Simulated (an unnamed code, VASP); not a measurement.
# Two plane-wave programs on Os

```xyz
1
Lattice="0.0000 1.9476 1.9476 1.9476 0.0000 1.9476 1.9476 1.9476 0.0000" Properties=species:S:1:pos:R:3 pbc="T T T"
Os    0.0000    0.0000    0.0000
```

Alike in both runs: task single point; functional PBE; k mesh 18 × 18 × 18; occupations gaussian, width 0.05 eV; no spin polarisation.

```csv
,VASP,unnamed code
version,VASP 6.6.1,unnamed code
potentials or method,"VASP PAW PBE potentials, release 64 (Os)","scalar-relativistic, plane waves, PAW"
plane-wave cutoff (eV),600,600
valence electrons in the cell,8,16
```

The unnamed code gave:

```
pressure (GPa) : -11.2
```

Question: What did VASP give for the same quantities?

Answer: Pressure (GPa): -11.3.

The functional is the same, so the differences come from potentials, cutoffs and numerics. VASP's potentials hold 8 valence electrons a cell and the unnamed code's 16, so a difference there can come from the potentials and not from the codes.

Spin-orbit coupling is off throughout.
